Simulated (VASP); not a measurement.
A run of VASP 6.6.1 is set up as follows.

The input INCAR:

```
ALGO     = Normal         # electronic algorithm
EDIFF    = 1E-6           # SCF threshold, eV
ENCUT    = 520            # plane-wave cutoff, eV
GGA      = PE             # functional
ISIF     = 2              # what is computed and relaxed
ISMEAR   = 0              # smearing method
LASPH    = True           # aspherical terms in the spheres
LCHARG   = False          # write CHGCAR
LREAL    = False          # projectors in reciprocal space
LWAVE    = False          # write WAVECAR
NBANDS   = 28             # bands
NELM     = 100            # most SCF steps
PREC     = Accurate       # precision mode
SIGMA    = 0.1            # smearing width, eV
```

The input KPOINTS:

```
k-points
0
Gamma
  12 12 12
```

The input POSCAR:

```
In2P3
1.0
    1.9165850387      1.1065408880      8.1618845345
   -1.9165850387      1.1065408880      8.1618845345
    0.0000000000     -2.2130817761      8.1618845345
In P
2 3
Direct
    0.3970353075      0.3970353075      0.3970353075
    0.6029646925      0.6029646925      0.6029646925
    0.0000000000      0.0000000000      0.0000000000
    0.1885357706      0.1885357706      0.1885357706
    0.8114642294      0.8114642294      0.8114642294
```

Potentials or basis: VASP PAW PBE potentials, release 64 (In_d, P).

Run with:

```sh
$ cat potpaw_PBE.64/In_d/POTCAR potpaw_PBE.64/P/POTCAR > POTCAR
$ mpirun -np 1 vasp_std > vasp.out
```

Task: Predict the largest force.

Result: 0.013 eV/Å.

Task: Estimate the pressure.

Result: -0.1 GPa.

Task: Estimate the band gap on the k mesh.

Result: Zero (an odd number of electrons rules out a gap without spin polarisation).

Forces on the atoms (eV/Å):
```
In   0.000  0.000 -0.001
In   0.000  0.000  0.001
P    0.000  0.000  0.000
P    0.000  0.000 -0.013
P    0.000  0.000  0.013
```

Caveat: spin-orbit coupling is left out, which moves the levels of the heavy elements; an odd number of electrons without spin polarisation forces a metal; a magnetic or distorted state may lie lower.

The PBE single point behind this (5 atoms in its input) took 32 min on one MPI rank of Intel Xeon Platinum 8488C (Sapphire Rapids). The host was shared with other jobs.
